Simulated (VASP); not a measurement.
# CaF2 (Fm-3m) in VASP: notebook

CaF2 is run at these levels: BLYP, SVWN5, PBE+D4; tasks: single point.

Everything below comes from runs of VASP 6.6.1. Logs are shortened: lines on timing, memory, paths and dates and some standing lists are left out, and cuts for length are marked.

### Step 1. The cell of the first run

Symmetry: Fm-3m, No. 225, cubic system. Conventional cell: a = 5.425 Å, b = 5.425 Å, c = 5.425 Å, α = 90.00°, β = 90.00°, γ = 90.00°. Within 3.1 Å of Ca (site symmetry m-3m) lie 8 F at 2.35 Å. Within 3.1 Å of F (site symmetry -43m) lie 4 Ca at 2.35 Å and 6 F at 2.71 Å.

### Step 2. Single point, BLYP

Contents of INCAR:

```
SYSTEM = CaF2
  AGGAC = 1.0
  AGGAX = 1.0
  ALDAC = 0.0
  ALDAX = 1.0
  ALGO = Normal
  EDIFF = 1E-6
  ENCUT = 600
  GGA = B5
  GGA_COMPAT = .False.
  ISIF = 2
  ISMEAR = -1
  LASPH = .True.
  LCHARG = .False.
  LREAL = .False.
  LWAVE = .False.
  NBANDS = 19
  NELM = 120
  PREC = Accurate
  SIGMA = 0.05
```

Contents of KPOINTS:

```
k-points
0
Gamma
  8 8 8
  0 0 0
```

Contents of POSCAR:

```
CaF2
1.0
    0.0000000000      2.7126705887      2.7126705887
    2.7126705887      0.0000000000      2.7126705887
    2.7126705887      2.7126705887      0.0000000000
Ca F
1 2
Direct
    0.0000000000      0.0000000000      0.0000000000
    0.7500000000      0.7500000000      0.7500000000
    0.2500000000      0.2500000000      0.2500000000
```

Potentials or basis: VASP PAW PBE potentials, release 64 (Ca_sv, F).

Run with:

```sh
$ cat potpaw_PBE.64/Ca_sv/POTCAR potpaw_PBE.64/F/POTCAR > POTCAR
$ mpirun -np 1 vasp_std > vasp.out
```

OUTCAR:

```text
SYSTEM = CaF2
   EDIFF = 1E-6
   ENCUT = 600
   GGA = B5
   ISIF = 2
   ISMEAR = -1
   LASPH = .True.
   LREAL = .False.
   NELM = 120
   PREC = Accurate

 ion  position               nearest neighbor table
   1  0.000  0.000  0.000-   2 2.35   2 2.35   2 2.35   2 2.35   3 2.35   3 2.35   3 2.35   3 2.35

   2  0.750  0.750  0.750-   1 2.35   1 2.35   1 2.35   1 2.35
   3  0.250  0.250  0.250-   1 2.35   1 2.35   1 2.35   1 2.35

  LATTYP: Found a face centered cubic cell.
 ALAT       =     5.4253411774

  Lattice vectors:

 A1 = (   0.0000000000,   2.7126705887,   2.7126705887)
 A2 = (   2.7126705887,   0.0000000000,   2.7126705887)
 A3 = (   2.7126705887,   2.7126705887,   0.0000000000)

Analysis of symmetry for initial positions (statically):
=====================================================================
 Subroutine PRICEL returns:
 Original cell was already a primitive cell.

 Routine SETGRP: Setting up the symmetry group for a
 face centered cubic supercell.

 Subroutine GETGRP returns: Found 48 space group operations
 (whereof 48 operations were pure point group operations)
 out of a pool of 48 trial point group operations.

The static configuration has the point symmetry O_h .

Analysis of symmetry for dynamics (positions and initial velocities):
=====================================================================
 Subroutine PRICEL returns:
 Original cell was already a primitive cell.

 Routine SETGRP: Setting up the symmetry group for a
 face centered cubic supercell.

 Subroutine GETGRP returns: Found 48 space group operations
 (whereof 48 operations were pure point group operations)
 out of a pool of 48 trial point group operations.

The dynamic configuration has the point symmetry O_h .

 Subroutine INISYM returns: Found 48 space group operations
 (whereof 48 operations are pure point group operations),
 and found     1 'primitive' translations

----------------------------------------------------------------------------------------

                                     Primitive cell

  volume of cell :      39.9228

  direct lattice vectors                    reciprocal lattice vectors
     0.000000000  2.712670589  2.712670589    -0.184320205  0.184320205  0.184320205
     2.712670589  0.000000000  2.712670589     0.184320205 -0.184320205  0.184320205
     2.712670589  2.712670589  0.000000000     0.184320205  0.184320205 -0.184320205

  length of vectors
     3.836295537  3.836295537  3.836295537     0.319251961  0.319251961  0.319251961

  position of ions in fractional coordinates (direct lattice)
     0.000000000  0.000000000  0.000000000
     0.750000000  0.750000000  0.750000000
     0.250000000  0.250000000  0.250000000

  ion indices of the primitive-cell ions
   primitive index   ion index
                 1           1
                 2           2
                 3           3

----------------------------------------------------------------------------------------

 KPOINTS: k-points

Automatic generation of k-mesh.
 Grid dimensions read from file:
 generate k-points for:    8    8    8

 Generating k-lattice:

  Cartesian coordinates                     Fractional coordinates (reciprocal lattice)
    -0.023040026  0.023040026  0.023040026     0.125000000  0.000000000  0.000000000
     0.023040026 -0.023040026  0.023040026     0.000000000  0.125000000  0.000000000
     0.023040026  0.023040026 -0.023040026     0.000000000  0.000000000  0.125000000

  Length of vectors
     0.039906495  0.039906495  0.039906495

  Shift w.r.t. Gamma in fractional coordinates (k-lattice)
     0.000000000  0.000000000  0.000000000

 Subroutine IBZKPT returns following result:
 ===========================================

 Found     29 irreducible k-points:

 Following reciprocal coordinates:
            Coordinates               Weight
  0.000000  0.000000  0.000000      1.000000
  0.125000  0.000000  0.000000      8.000000
  0.250000  0.000000  0.000000      8.000000
  0.375000  0.000000  0.000000      8.000000
  0.500000  0.000000  0.000000      4.000000
  0.125000  0.125000  0.000000      6.000000
[... 16 lines left out ...]
  0.500000  0.250000  0.125000     48.000000
 -0.375000  0.250000  0.125000     24.000000
 [... further k-points ...]
   k-points           NKPTS =     29   k-points in BZ     NKDIM =     29   number of bands    NBANDS=     19
   number of dos      NEDOS =    301   number of ions     NIONS =      3
   total plane-waves  NPLWV =  32768
   dimension x,y,z NGX =    32 NGY =   32 NGZ =   32
   dimension x,y,z NGXF=    64 NGYF=   64 NGZF=   64
   ions per type =               1   2
   NGX,Y,Z   is equivalent  to a cutoff of  13.87, 13.87, 13.87 a.u.
   NGXF,Y,Z  is equivalent  to a cutoff of  27.73, 27.73, 27.73 a.u.
 SYSTEM =  CaF2
   PREC   = accura    normal or accurate (medium, high low for compatibility)
   ISTART =      0    job   : 0-new  1-cont  2-samecut
   ICHARG =      2    charge: 1-file 2-atom 10-const
   ISPIN  =      1    spin polarized calculation?
   LNONCOLLINEAR =      F non collinear calculations
   LSORBIT =      F    spin-orbit coupling
   LASPH  =      T    aspherical Exc in radial PAW
   ENCUT  =  600.0 eV  44.10 Ry    6.64 a.u.   7.66  7.66  7.66*2*pi/ulx,y,z
   NELM   =    120;   NELMIN=  2; NELMDL= -5     # of ELM steps
   EDIFF  = 0.1E-05   stopping-criterion for ELM
   LREAL  =      F    real-space projection
   EDIFFG = 0.1E-04   stopping-criterion for IOM
   NSW    =      0    number of steps for IOM
   IBRION =     -1    ionic relax: 0-MD 1-quasi-New 2-CG
   NFREE  =      0    steps in history (QN), initial steepest desc. (CG)
   ISIF   =      2    stress and relaxation
   ISYM   =      2    0-nonsym 1-usesym 2-fastsym
   POTIM  = 0.5000    time-step for ionic-motion
   TEBEG  =    0.0;   TEEND  =   0.0 temperature during run
   PSTRESS=    0.0 pullay stress
   NELECT =      24.0000    total number of electrons
   NUPDOWN=      -1.0000    fix difference up-down
   EMIN   =  10.00;   EMAX   =-10.00  energy-range for DOS
   EFERMI =   0.00;   METHOD = LEGACY
   ISMEAR =    -1;   SIGMA  =   0.05  broadening in eV -4-tet -1-fermi 0-gaus
   EFERMI_NEDOS =   21; number of points for ismear=-14 and -15
   IALGO  =     38    algorithm
   IMIX   =      4    mixing-type and parameters
     AMIX     =   0.40;   BMIX     =  1.00
     AMIX_MAG =   1.60;   BMIX_MAG =  1.00
  volume/ion in A,a.u.               =      13.31        89.80
  Fermi-wavevector in a.u.,A,eV,Ry     =   1.381672  2.610981 25.973748  1.909017
  Thomas-Fermi vector in A             =   2.506434
   LORBIT       =      0    0 simple, 1 ext, 2 COOP (PROOUT), +10 PAW based schemes
   GGA     = B5    functional components
   LHFCALC =     F    Hartree Fock is set to
   AEXX    =    0.0000 exact exchange contribution
   IVDW    =     0    specifies the selected vdW correction
   LEPSILON=     F    determine dielectric tensor
   LRPA    =     F    only Hartree local field effects (RPA)
 non-spin polarized calculation
  energy-cutoff  :      600.00
  volume of cell :       39.92
 maximum number of plane-waves:      1363
   NGX = 15   NGY = 15   NGZ = 15

 number of electron      23.9999987 magnetization

 Free energy of the ion-electron system (eV)
  ---------------------------------------------------
  ext. energy  EPLUGINS =         0.00000000
  ---------------------------------------------------
  free energy    TOTEN  =       -16.95587369 eV

  energy without entropy =      -16.95587369  energy(sigma->0) =      -16.95587369

 E-fermi :   0.4848     XC(G=0):  -9.4960

 val. band max:       -0.6911406516   @ k =   0.5000   0.5000   0.0000
 cond. band min:       6.8314417604   @ k =   0.0000   0.0000   0.0000
 fundamental gap:      7.5225824120
 Fermi energy:         0.4848306167

 k-point     1 :       0.0000    0.0000    0.0000
  band No.  band energies     occupation
      1     -36.4672      2.00000
      2     -20.5422      2.00000
      3     -19.7350      2.00000
      4     -17.5037      2.00000
      5     -17.5037      2.00000
      6     -17.5037      2.00000
[... 11 lines left out ...]
     18      10.6832      0.00000
     19      16.4705      0.00000

 k-point     2 :       0.1250    0.0000    0.0000
  band No.  band energies     occupation
      1     -36.4616      2.00000
      2     -20.5856      2.00000
      3     -19.7768      2.00000
      4     -17.5105      2.00000
      5     -17.5105      2.00000
      6     -17.4305      2.00000
[... 11 lines left out ...]
     18      10.6414      0.00000
     19      15.7743      0.00000

 k-point     3 :       0.2500    0.0000    0.0000
  band No.  band energies     occupation
      1     -36.4482      2.00000
      2     -20.6598      2.00000
      3     -19.9120      2.00000
      4     -17.5266      2.00000
      5     -17.5266      2.00000
      6     -17.2459      2.00000
[... 11 lines left out ...]
     18      10.5408      0.00000
     19      14.5120      0.00000

 k-point     4 :       0.3750    0.0000    0.0000
  band No.  band energies     occupation
      1     -36.4347      2.00000
      2     -20.6900      2.00000
      3     -20.0915      2.00000
      4     -17.5426      2.00000
      5     -17.5426      2.00000
      6     -17.0553      2.00000
[... 407 lines left out ...]
     18      10.6853      0.00000
     19      15.0137      0.00000

 k-point    23 :       0.5000    0.2500    0.1250
  band No.  band energies     occupation
      1     -36.4274      2.00000
      2     -20.6806      2.00000
      3     -20.2242      2.00000
      4     -17.5685      2.00000
      5     -17.3854      2.00000
      6     -17.0889      2.00000
[... 11 lines left out ...]
     18      11.4077      0.00000
     19      14.3334      0.00000

 k-point    24 :      -0.3750    0.2500    0.1250
  band No.  band energies     occupation
      1     -36.4229      2.00000
      2     -20.6126      2.00000
      3     -20.3705      2.00000
      4     -17.5766      2.00000
      5     -17.3361      2.00000
      6     -17.0662      2.00000
[... 11 lines left out ...]
     18      12.0508      0.00000
     19      13.7858      0.00000

 [... further k-points ...]

------------------------ aborting loop because EDIFF is reached ----------------------------------------

  FORCE on cell =-STRESS in cart. coord.  units (eV):
  Direction    XX          YY          ZZ          XY          YZ          ZX
  --------------------------------------------------------------------------------------
  -------------------------------------------------------------------------------------
  Total        1.5682394      1.5682394      1.5682394      0.0000000      0.0000000      0.0000000
  in kB       62.9363819     62.9363819     62.9363819      0.0000000      0.0000000      0.0000000
  external PRESSURE =      62.9363819 kB  Pullay stress =       0.0000000 kB

 VOLUME and BASIS-vectors are now :
 -----------------------------------------------------------------------------
  energy-cutoff  :      600.00
  volume of cell :       39.92
      direct lattice vectors                 reciprocal lattice vectors
     0.000000000  2.712670589  2.712670589    -0.184320205  0.184320205  0.184320205
     2.712670589  0.000000000  2.712670589     0.184320205 -0.184320205  0.184320205
     2.712670589  2.712670589  0.000000000     0.184320205  0.184320205 -0.184320205

 POSITION                                       TOTAL-FORCE (eV/Angst)
 -----------------------------------------------------------------------------------
      0.00000      0.00000      0.00000        -0.000000     -0.000000     -0.000000
      4.06901      4.06901      4.06901        -0.000000     -0.000000     -0.000000
      1.35634      1.35634      1.35634         0.000000      0.000000      0.000000
 -----------------------------------------------------------------------------------
    total drift:                                0.000000     -0.000000      0.000000

  FREE ENERGIE OF THE ION-ELECTRON SYSTEM (eV)
  ---------------------------------------------------
  free  energy   TOTEN  =       -16.9558736931 eV

  energy  without entropy=      -16.9558736931  energy(sigma->0) =      -16.95587369
```

Wall time 57 s (1 thread of Intel Xeon 8259CL, shared host); peak memory 0.19 GiB.

What came out:

```yaml
Free_energy: -16.9559 eV
Pressure: 6.3 GPa
Band_gap_on_the_k_mesh: 7.52 eV (least direct gap 7.78 eV)
```

Levels at points of the mesh, in eV from the valence-band top:
| k point | band 10 | band 11 | band 12 | band 13 | band 14 | band 15 |
| --- | --- | --- | --- | --- | --- | --- |
| (0.00, 0.00, 0.00) | -0.26 | -0.26 | -0.26 | 7.52 | 9.24 | 9.24 |
| (0.50, 0.00, 0.00) | -1.25 | -0.84 | -0.84 | 9.46 | 9.46 | 9.89 |
| (0.50, 0.50, 0.00) | -0.38 | -0.38 | 0.00 | 8.21 | 9.65 | 10.17 |

Caveat: the cell stands under pressure; the PAW data sets were made with another functional, which shifts forces and pressure a little. A k mesh can miss the band edges.

(Part 1 of 3 ends here.)
